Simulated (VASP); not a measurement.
Set up this calculation in VASP 6.6.1, as the native input.

```yaml
Task: single point
Functional: PBEsol
Potentials_or_basis: VASP PAW PBE potentials, release 64 (In_d, P)
Cutoff: 500 eV
k_mesh: 4 × 4 × 4
Occupations: gaussian, width 0.01 eV
Spin: no spin polarisation
Dipole_correction: no
Further_INCAR_settings: ALGO = Normal; EDIFF = 1e-06; NBANDS = 16
```

The structure of InP (gw) lies in POSCAR:

```
InP
1.0
    0.0148241922      2.9540097728      2.9231044654
    2.9540097728      0.0148241922      2.9231044654
    2.9688339650      2.9688339650      0.0000000000
In P
1 1
Direct
    0.0008527032      0.0008527032     -0.0008527032
    0.2491472968      0.2491472968      0.2508527032
```

These files were run (other wordings do the same):

INCAR

```
SYSTEM = InP
  PREC = Accurate
  ENCUT = 500
  EDIFF = 1E-6
  ISMEAR = 0
  SIGMA = 0.01
  LREAL = .False.
  LASPH = .True.
  NELM = 120
  ALGO = Normal
  ISIF = 2
  LWAVE = .False.
  LCHARG = .False.
  GGA = PS
  NBANDS = 16
  GGA_COMPAT = .False.
```

KPOINTS

```
Automatic mesh
0
Gamma
  4 4 4
  0 0 0
```

Potentials or basis: VASP PAW PBE potentials, release 64 (In_d, P).

Run with:

```sh
$ cat potpaw_PBE.64/In_d/POTCAR potpaw_PBE.64/P/POTCAR > POTCAR
$ mpirun -np 1 vasp_std > vasp.out
```

Results of the run:

| Property | Result |
| --- | --- |
| Pressure | -0.1 GPa |
| Band gap on the k mesh | 0.49 eV, direct |

Caveat: the k points lie up to 0.46 Å⁻¹ apart; the PAW data sets were made with another functional, which shifts forces and pressure a little; spin-orbit coupling is left out, which moves the levels of the heavy elements.

It took 22 s on 1 thread of Intel Xeon 8259CL, with other jobs on the host, peak memory 0.17 GiB.
